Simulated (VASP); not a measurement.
# La36HO54 (a cell with a defect) in VASP: single point with HSE06

Aim: the single point of La36HO54 (a cell with a defect) with HSE06.

All numbers are computed with VASP 6.6.1; they aren't measurements. Logs are shortened: lines on timing, memory, paths and dates and some standing lists are left out, and cuts for length are marked.

## (1) The cell of the first run

The cell holds a defect, 91 atoms: a = 11.822 Å, b = 11.822 Å, c = 12.376 Å, α = 90.00°, β = 90.00°, γ = 120.00°.

## (2) Single point, HSE06

POSCAR

```
La36HO54
1.0
   11.8217180600     -0.0000000900      0.0000000000
   -5.9108589500     10.2379082000      0.0000000000
    0.0000000000      0.0000000000     12.3757188400
La O H
36 54 1
Direct
    0.2224598900      0.1109151400      0.3769900000
    0.1112592500      0.2221345700      0.1231646200
    0.2220196300      0.1111651700      0.8752928800
    0.1115777700      0.2217051700      0.6249576900
    0.2187177500      0.4423948100      0.3771538600
    0.1111683300      0.5552604300      0.1232652600
    0.2234434700      0.4448343800      0.8780009200
    0.1116611900      0.5560401100      0.6248686400
    0.2225078100      0.7778568400      0.3769668400
    0.1148835000      0.8905571700      0.1230887200
    0.2219564200      0.7768645600      0.8753060300
    0.1101599400      0.8881320700      0.6221824100
    0.5555293500      0.1108280800      0.3769580400
    0.4427776400      0.2184407700      0.1230311500
    0.5563027400      0.1111553300      0.8753473900
    0.4451916900      0.2231116400      0.6222749000
    0.5592434600      0.4515793100      0.3717169000
    0.4518706800      0.5589584400      0.1284562200
    0.5549458400      0.4425630100      0.8765230500
    0.4429379800      0.5546374600      0.6237498600
    0.5594166400      0.7738430900      0.3715649600
    0.4427625500      0.8905075800      0.1230344400
    0.5548320700      0.7784811600      0.8765466300
    0.4451016500      0.8881517200      0.6222062800
    0.8909394100      0.1145974200      0.3771319000
    0.7781083900      0.2221795200      0.1232572100
    0.8884197400      0.1098824800      0.8780192200
    0.7771901500      0.2216762200      0.6249099900
    0.8908549400      0.4424433200      0.3772016300
    0.7741598500      0.5589751300      0.1286008800
    0.8885686900      0.4447986100      0.8779569700
    0.7788372700      0.5545355900      0.6237006500
    0.8816256800      0.7738910300      0.3717150600
    0.7743272800      0.8813012100      0.1285033100
    0.8907451600      0.7784229000      0.8764958800
    0.7787324600      0.8904891000      0.6237407200
    0.2222062800      0.1111490800      0.1782833500
    0.1114754800      0.2218478500      0.3218180500
    0.0031142800      0.0000122400     -0.0030010300
    0.2226054700      0.1107235500      0.6768242000
    0.1110534800      0.2222098500      0.8234921400
    0.0006147400      0.0029308500      0.5032316900
    0.2228834200      0.4445419500      0.1742900600
    0.1114993700      0.5558286800      0.3221111100
    0.0000268700      0.3333016800     -0.0001963500
    0.2225175400      0.4443115900      0.6793018000
    0.1111203500      0.5549588400      0.8232493800
    0.0002022000      0.3330347400      0.5002827700
    0.2221381000      0.7771980400      0.1783062500
    0.1106486500      0.8884520600      0.3259454500
    0.0030939400      0.6688670800     -0.0031466800
    0.2225259400      0.7779845400      0.6767877200
    0.1111593400      0.8886402600      0.8208863600
    0.0005659200      0.6641478600      0.5032808500
    0.5561271900      0.1111577200      0.1781710300
    0.4449041800      0.2226199500      0.3258648600
    0.3334117500     -0.0002482700     -0.0000497000
    0.5552313400      0.1106909400      0.6769612400
    0.4446225500      0.2221182600      0.8210303500
    0.3336301500     -0.0002411700      0.5002034700
    0.5503358300      0.4336149700      0.1753091200
    0.4338698000      0.5500267600      0.3248900600
    0.3330669800      0.3302510700     -0.0028851300
    0.5560518200      0.4449359800      0.6767326100
    0.4453170700      0.5557342400      0.8235182200
    0.3305034500      0.3327146900      0.5031283600
    0.5504368100      0.7828830700      0.1749622400
    0.4449760400      0.8883927900      0.3257487000
    0.3328493400      0.6688753600     -0.0030365400
    0.5560400700      0.7773300000      0.6769481300
    0.4445382300      0.8885974700      0.8209942000
    0.3307472300      0.6640849800      0.5033667800
    0.8887721300      0.1103574100      0.1741653800
    0.7775220000      0.2218048800      0.3219531100
    0.6642711300      0.0002946500     -0.0032046200
    0.8889947200      0.1108742700      0.6793710700
    0.7782625800      0.2222370600      0.8233435400
    0.6693100700      0.0027481900      0.5034214600
    0.8887438700      0.4445997900      0.1745116500
    0.7831090400      0.5499603500      0.3252297200
    0.6644399500      0.3305169700     -0.0030072700
    0.8890740900      0.4443296300      0.6791583000
    0.7776299000      0.5556903900      0.8232888300
    0.6692476100      0.3324859400      0.5033791900
    0.8996857100      0.7828366400      0.1753019700
    0.7832968800      0.8994176700      0.3249413600
    0.6669646000      0.6663352100      0.0037793400
    0.8883403000      0.7773093000      0.6767266600
    0.7775827700      0.8880154900      0.8234964700
    0.6666031400      0.6666099200      0.4965020000
    0.6668337800      0.6665467500      0.2502340200
```

INCAR.step1

```
SYSTEM = La36HO54
ALGO     = Normal         ! electronic algorithm
EDIFF    = 1E-5           ! SCF threshold, eV
ENCUT    = 520            ! plane-wave cutoff, eV
GGA      = PE             ! functional
ISIF     = 2              ! what is computed and relaxed
ISMEAR   = -1             ! smearing method
LASPH    = .True.         ! aspherical terms in the spheres
LCHARG   = .False.        ! write CHGCAR
LREAL    = Auto         
LWAVE    = .True.         ! write WAVECAR
NBANDS   = 412            ! bands
NCORE    = 2            
NELECT   = 722.0        
NELM     = 100            ! most SCF steps
PREC     = Accurate       ! precision mode
SIGMA    = 0.01           ! smearing width, eV
```

INCAR.step2

```
SYSTEM = La36HO54
ALGO     = Normal         ! electronic algorithm
EDIFF    = 1E-6           ! SCF threshold, eV
ENCUT    = 520            ! plane-wave cutoff, eV
GGA      = PE             ! functional
HFSCREEN = 0.2079         ! screening, 1/A
ISIF     = 2              ! what is computed and relaxed
ISMEAR   = -1             ! smearing method
ISTART   = 1            
LASPH    = .True.         ! aspherical terms in the spheres
LCHARG   = .False.        ! write CHGCAR
LHFCALC  = .True.         ! exact exchange
LREAL    = Auto         
LWAVE    = .False.        ! write WAVECAR
NBANDS   = 412            ! bands
NELECT   = 722.0        
NELM     = 100            ! most SCF steps
PREC     = Accurate       ! precision mode
PRECFOCK = Fast         
SIGMA    = 0.01           ! smearing width, eV
```

KPOINTS

```
k-points
0
Gamma
  1 1 1
  0 0 0
```

Potentials or basis: VASP PAW PBE potentials, release 64 (La, O, H).

The run is started by

```sh
$ cat potpaw_PBE.64/La/POTCAR potpaw_PBE.64/O/POTCAR potpaw_PBE.64/H/POTCAR > POTCAR
$ cp INCAR.step1 INCAR
$ mpirun -np 8 vasp_gam > vasp.out
$ cp INCAR.step2 INCAR
$ mpirun -np 8 vasp_gam > vasp.out
```

OUTCAR:

```text
SYSTEM = La36HO54
   EDIFF = 1E-6
   ENCUT = 520
   GGA = PE
   HFSCREEN = 0.2079
   ISIF = 2
   ISMEAR = -1
   ISTART = 1
   LASPH = .True.
   LHFCALC = .True.
   LREAL = Auto
   NELECT = 722.0
   NELM = 100
   PREC = Accurate
   PRECFOCK = Fast

 ion  position               nearest neighbor table
   1  0.222  0.111  0.377-  50 2.36  56 2.36  38 2.37  37 2.46  60 2.74  66 2.76  42 2.76
   2  0.111  0.222  0.123-  43 2.36  73 2.36  37 2.37  38 2.46  45 2.74  63 2.76  39 2.76
   3  0.222  0.111  0.875-  41 2.36  53 2.38  59 2.38  40 2.46  39 2.70  63 2.70  57 2.75
   4  0.112  0.222  0.625-  40 2.36  46 2.38  76 2.38  41 2.46  42 2.70  66 2.70  48 2.75
   5  0.219  0.442  0.377-  62 2.30  44 2.36  38 2.36  43 2.51  48 2.71  66 2.75  72 2.76
   6  0.111  0.555  0.123-  43 2.36  79 2.36  49 2.37  44 2.46  45 2.74  69 2.76  51 2.76
[... 8 lines left out ...]
  15  0.556  0.111  0.875-  77 2.36  71 2.38  59 2.38  58 2.46  75 2.70  81 2.70  57 2.75
  16  0.445  0.223  0.622-  64 2.37  58 2.38  40 2.38  59 2.46  84 2.73  66 2.73  60 2.74
  17  0.559  0.452  0.372-  80 2.37  62 2.37  56 2.41  61 2.44  90 2.69
[... 58 lines left out ...]
  76  0.889  0.111  0.679-  36 2.36   4 2.38  28 2.38  27 2.46
  77  0.778  0.222  0.823-  15 2.36  27 2.38  31 2.38  28 2.46
  78  0.669  0.003  0.503-  28 2.70  36 2.71  24 2.73  25 2.76  13 2.76
  79  0.889  0.445  0.175-  26 2.36   6 2.36  30 2.41  29 2.51
  80  0.783  0.550  0.325-  29 2.30  17 2.37  33 2.37  30 2.44
  81  0.664  0.331  0.997-  15 2.70  19 2.71  31 2.73  14 2.75  26 2.76
  82  0.889  0.444  0.679-  32 2.36   8 2.38  28 2.38  31 2.46
  83  0.778  0.556  0.823-  31 2.37  19 2.37  35 2.37  32 2.47
  84  0.669  0.332  0.503-  28 2.70  32 2.72  16 2.73  29 2.75  13 2.76
  85  0.900  0.783  0.175-  10 2.30  34 2.37  30 2.37  33 2.44
  86  0.783  0.899  0.325-  25 2.30  21 2.37  33 2.37  34 2.44
  87  0.667  0.666  0.004-  30 2.69  34 2.69  18 2.69  19 2.78  35 2.78  23 2.78
  88  0.888  0.777  0.677-  12 2.37  36 2.37  32 2.37  35 2.47
  89  0.778  0.888  0.823-  27 2.37  35 2.37  23 2.37  36 2.47
  90  0.667  0.667  0.497-  21 2.69  33 2.69  17 2.69  20 2.78  36 2.78  32 2.78
  91  0.667  0.667  0.250-

  LATTYP: Found a hexagonal cell.
 ALAT       =    11.8217180600
 C/A-ratio  =     1.0468629667

  Lattice vectors:

 A1 = (  11.8217180600,  -0.0000000900,   0.0000000000)
 A2 = (  -5.9108589500,  10.2379082000,   0.0000000000)
 A3 = (   0.0000000000,   0.0000000000,  12.3757188400)

Analysis of symmetry for initial positions (statically):
=====================================================================
 Subroutine PRICEL returns:
 Original cell was already a primitive cell.

 Routine SETGRP: Setting up the symmetry group for a
 hexagonal supercell.

 Subroutine GETGRP returns: Found  1 space group operations
 (whereof  1 operations were pure point group operations)
 out of a pool of 24 trial point group operations.

The static configuration has the point symmetry C_1 .

Analysis of symmetry for dynamics (positions and initial velocities):
[... 265 lines left out ...]
   EDIFF  = 0.1E-05   stopping-criterion for ELM
   LREAL  =      T    real-space projection
   EDIFFG = 0.1E-04   stopping-criterion for IOM
   NSW    =      0    number of steps for IOM
   IBRION =     -1    ionic relax: 0-MD 1-quasi-New 2-CG
   NFREE  =      0    steps in history (QN), initial steepest desc. (CG)
   ISIF   =      2    stress and relaxation
   ISYM   =      3    0-nonsym 1-usesym 2-fastsym
   POTIM  = 0.5000    time-step for ionic-motion
   TEBEG  =    0.0;   TEEND  =   0.0 temperature during run
   PSTRESS=    0.0 pullay stress
   NELECT =     722.0000    total number of electrons
   NUPDOWN=      -1.0000    fix difference up-down
   EMIN   =  10.00;   EMAX   =-10.00  energy-range for DOS
   EFERMI =   0.00;   METHOD = LEGACY
   ISMEAR =    -1;   SIGMA  =   0.01  broadening in eV -4-tet -1-fermi 0-gaus
   EFERMI_NEDOS =   21; number of points for ismear=-14 and -15
   IALGO  =     38    algorithm
   IMIX   =      1    mixing-type and parameters
     AMIX     =   0.40;   BMIX     =  1.00
     AMIX_MAG =   1.60;   BMIX_MAG =  1.00
  volume/ion in A,a.u.               =      16.46       111.08
  Fermi-wavevector in a.u.,A,eV,Ry     =   1.283610  2.425671 22.417708  1.647655
  Thomas-Fermi vector in A             =   2.415853
   LORBIT       =      0    0 simple, 1 ext, 2 COOP (PROOUT), +10 PAW based schemes
   GGA     = PE    functional components
   LHFCALC =     T    Hartree Fock is set to
   PRECFOCK=fast      Normal, Fast or Accurate (Low or Medium for compatibility)
   ENCUT4O =  -1.0   cutoff for four orbital integrals eV
   NKREDX  =     1    reduce k-point grid by
   NKREDY  =     1    reduce k-point grid by
   NKREDZ  =     1    reduce k-point grid by
   AEXX    =    0.2500 exact exchange contribution
   HFSCREEN=    0.2079 screening length (either q_TF or 0.3 A-1)
   HFSCREENC=   0.2079 screening length for correlation (either q_TF or 0.3 A-1)
   ENCUTFOCK=  -1.0 apply spherical cutoff to Coloumb kernel
   IVDW    =     0    specifies the selected vdW correction
   LEPSILON=     F    determine dielectric tensor
   LRPA    =     F    only Hartree local field effects (RPA)
 non-spin polarized calculation
  energy-cutoff  :      520.00
  volume of cell :     1497.83
 maximum number of plane-waves:     20145
 NGX is ok and might be reduce to    90

 number of electron     721.9999810 magnetization

 Free energy of the ion-electron system (eV)
  ---------------------------------------------------
  ext. energy  EPLUGINS =         0.00000000
  ---------------------------------------------------
  free energy    TOTEN  =      -874.25240503 eV

  energy without entropy =     -874.25240503  energy(sigma->0) =     -874.25240503

 E-fermi :   6.1370     XC(G=0):  -8.5828

 val. band max:        5.8314040464   @ k =   0.0000   0.0000   0.0000
 cond. band min:      10.2109227248   @ k =   0.0000   0.0000   0.0000
 fundamental gap:      4.3795186784
 Fermi energy:         6.1369584687

 k-point     1 :       0.0000    0.0000    0.0000
  band No.  band energies     occupation
      1     -26.9306      2.00000
      2     -26.8403      2.00000
      3     -26.7918      2.00000
      4     -26.7871      2.00000
      5     -26.7836      2.00000
      6     -26.7830      2.00000
[... 365 lines left out ...]
    372      10.9096      0.00000
    373      11.0545      0.00000
 [bands above 373 left out]

------------------------ aborting loop because EDIFF is reached ----------------------------------------

  FORCE on cell =-STRESS in cart. coord.  units (eV):
  Direction    XX          YY          ZZ          XY          YZ          ZX
  --------------------------------------------------------------------------------------
  -------------------------------------------------------------------------------------
  Total      -14.5656006    -14.6264011    -10.9075291     -0.0693050      0.0043059     -0.0008384
  in kB      -15.5803324    -15.6453686    -11.6674165     -0.0741333      0.0046058     -0.0008969
  external PRESSURE =     -14.2977059 kB  Pullay stress =       0.0000000 kB

 VOLUME and BASIS-vectors are now :
 -----------------------------------------------------------------------------
  energy-cutoff  :      520.00
  volume of cell :     1497.83
      direct lattice vectors                 reciprocal lattice vectors
    11.821718060 -0.000000090  0.000000000     0.084590074  0.048838101  0.000000000
    -5.910858950 10.237908200  0.000000000     0.000000001  0.097676203  0.000000000
     0.000000000  0.000000000 12.375718840     0.000000000  0.000000000  0.080803387

 POSITION                                       TOTAL-FORCE (eV/Angst)
 -----------------------------------------------------------------------------------
      1.97425      1.13554      4.66552         0.004584     -0.002780     -0.151072
      0.00227      2.27419      1.52425        -0.003758      0.001576      0.153347
      1.96757      1.13810     10.83238        -0.011982      0.007299     -0.159271
      0.00857      2.26980      7.73430         0.009265     -0.006799      0.158511
     -0.02931      4.52920      4.66755         0.045773      0.026978     -0.168284
     -1.96787      5.68471      1.52550         0.000286     -0.005691      0.151311
[... 83 lines left out ...]
      3.94016      6.82469      6.14457         0.001254     -0.001004      0.004718
      3.94326      6.82404      3.09683         0.000100     -0.000908     -0.000273
 -----------------------------------------------------------------------------------
    total drift:                                0.000926      0.001357      0.019542

  FREE ENERGIE OF THE ION-ELECTRON SYSTEM (eV)
  ---------------------------------------------------
  free  energy   TOTEN  =      -874.2524050254 eV

  energy  without entropy=     -874.2524050254  energy(sigma->0) =     -874.25240503
```

Run time: 83 min. Hardware: 8 MPI ranks of AMD EPYC 7R43 (Zen 3), shared host; peak memory 1.1 GiB.

Results:

| Quantity | Value |
| --- | --- |
| Free energy | -874.2524 eV |
| Largest force | 0.195 eV/Å |

Forces on the atoms (eV/Å):
```
La   0.005 -0.003 -0.151
La  -0.004  0.002  0.153
La  -0.012  0.007 -0.159
La   0.009 -0.007  0.159
La   0.046  0.027 -0.168
La   0.000 -0.006  0.151
La   0.000 -0.001 -0.160
La  -0.001  0.012  0.159
La   0.001  0.003 -0.149
La  -0.046 -0.026  0.168
La   0.002 -0.011 -0.160
La  -0.001 -0.001  0.160
La  -0.003 -0.002 -0.151
La  -0.001  0.053  0.171
La   0.012  0.007 -0.161
La   0.000  0.000  0.158
La   0.000  0.044 -0.188
La   0.038  0.022  0.190
La   0.000 -0.008 -0.163
La  -0.007 -0.006  0.160
La   0.038 -0.021 -0.186
La   0.046 -0.026  0.168
La  -0.009  0.007 -0.162
La   0.001  0.001  0.161
La  -0.002 -0.053 -0.169
La   0.005  0.002  0.150
La   0.001  0.000 -0.161
La  -0.010 -0.007  0.158
La  -0.047  0.025 -0.168
La  -0.038  0.022  0.189
La  -0.001  0.000 -0.159
La   0.008 -0.005  0.160
La  -0.036 -0.022 -0.188
La  -0.001 -0.043  0.189
La   0.009  0.005 -0.162
La   0.000  0.008  0.160
O    0.016 -0.011 -0.019
O   -0.018  0.010  0.020
O    0.006  0.006  0.000
O   -0.008  0.005 -0.024
O    0.008 -0.004  0.026
O   -0.002  0.006  0.004
O   -0.019 -0.012 -0.029
O    0.000 -0.020  0.016
O    0.002 -0.002  0.002
O    0.006  0.002 -0.025
O   -0.003  0.010  0.024
O    0.000  0.001 -0.010
O    0.001  0.021 -0.021
O    0.023  0.012  0.028
O    0.004  0.005 -0.002
O    0.001 -0.008 -0.023
O   -0.004 -0.005  0.023
O    0.006 -0.006  0.003
O   -0.017 -0.010 -0.019
O   -0.001 -0.026  0.030
O   -0.001  0.000  0.007
O    0.007  0.004 -0.025
O    0.000  0.007  0.023
O   -0.003  0.001  0.003
O    0.000 -0.024 -0.032
O   -0.020 -0.009  0.030
O    0.001 -0.008 -0.002
O   -0.001 -0.003 -0.026
O   -0.003 -0.002  0.029
O   -0.005 -0.002  0.004
O   -0.023  0.013 -0.027
O   -0.020  0.010  0.031
O   -0.004  0.005 -0.005
O    0.000 -0.001 -0.028
O    0.007 -0.003  0.024
O   -0.007 -0.004  0.003
O    0.001  0.022 -0.029
O    0.019  0.010  0.020
O   -0.006  0.004 -0.003
O    0.002 -0.007 -0.023
O   -0.008 -0.004  0.027
O    0.000  0.007  0.001
O    0.024 -0.014 -0.031
O    0.022 -0.010  0.028
O   -0.001 -0.008 -0.002
O   -0.005  0.002 -0.023
O    0.000  0.001  0.029
O    0.005  0.000  0.001
O    0.021  0.011 -0.031
O   -0.002  0.023  0.030
O   -0.001  0.001 -0.007
O    0.003  0.000 -0.028
O    0.000  0.005  0.030
O    0.001 -0.001  0.005
H    0.000 -0.001  0.000
```

Levels at points of the mesh, in eV from the Fermi level:
```csv
k point,band 359,band 360,band 361,band 362,band 363,band 364
"(0.00, 0.00, 0.00)",-1.32,-1.29,-0.31,4.07,4.09,4.26
```

Caveat: the k points lie up to 0.61 Å⁻¹ apart; the cell carries a net charge on a neutralising background, which shifts energy and pressure; the cell is charged against a uniform background, so pressure and absolute levels hang on convention; the PAW data sets were made with another functional, which shifts forces and pressure a little; spin-orbit coupling is left out, which moves the levels of the heavy elements.
